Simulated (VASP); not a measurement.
Runs of VASP 6.6.1 on Ru. The structure is that of space group P6_3/mmc (No. 194), or close to it. The cells are those of the table. 

```csv
potentials or basis,cell,k mesh,cutoff (eV),smearing,gap on the mesh (eV),pressure (GPa)
"VASP PAW PBE potentials, release 64 (Ru_sv)","a = 2.706, b = 2.706, c = 4.258 Å, angles 90.0, 90.0, 120.0°, 2 atoms",13 × 13 × 8,620,fermi-dirac 0.01 eV,none,(b)
"VASP PAW PBE potentials, release 64 (Ru_pv)","a = 2.669, b = 2.669, c = 4.200 Å, angles 90.0, 90.0, 120.0°, 2 atoms",22 × 22 × 12,550,fermi-dirac 0.1 eV,none,17.0
"VASP PAW PBE potentials, release 64 (Ru_pv)","a = 2.632, b = 2.632, c = 4.141 Å, angles 90.0, 90.0, 120.0°, 2 atoms",22 × 22 × 12,550,fermi-dirac 0.1 eV,none,36.6
"VASP PAW PBE potentials, release 64 (Ru_sv)","a = 2.706, b = 2.706, c = 4.258 Å, angles 90.0, 90.0, 120.0°, 2 atoms",13 × 13 × 8,620,fermi-dirac 0.1 eV,none,(a)
"VASP PAW PBE potentials, release 64 (Ru_sv)","a = 2.706, b = 2.706, c = 4.258 Å, angles 90.0, 90.0, 120.0°, 2 atoms",13 × 13 × 8,620,fermi-dirac 0.3 eV,none,2.4
```

Alike in all rows: task single point; level r2SCAN; no spin polarisation.

Q: Fill in the values left out.

A: (a) 0.1; (b) -0.1.

Caveats: the PAW data sets were made with another functional, which shifts forces and pressure a little; the cell stands under pressure (at least some runs); an empty level that is flat over the whole mesh can mark a ghost state of the potentials, or a narrow d or f band (at least some runs); so wide a smearing shifts energies and pressures (at least some runs).

A k mesh can miss the band edges, and the runs leave out spin-orbit coupling on Ru.

A gap of «none» marks levels without a gap at the run's occupations.

The runs don't all hold the same shells in valence.

Time and hardware: 5 timed runs behind this (r2SCAN single point; inputs of 2 atoms) needed 78 s to 10 min of wall time each (median 3.7 min), on one MPI rank of various AMD EPYC and Intel Xeon processors. Launch command: `mpirun -np 1 vasp_std > vasp.out`. The machines were shared, so the times are rough.
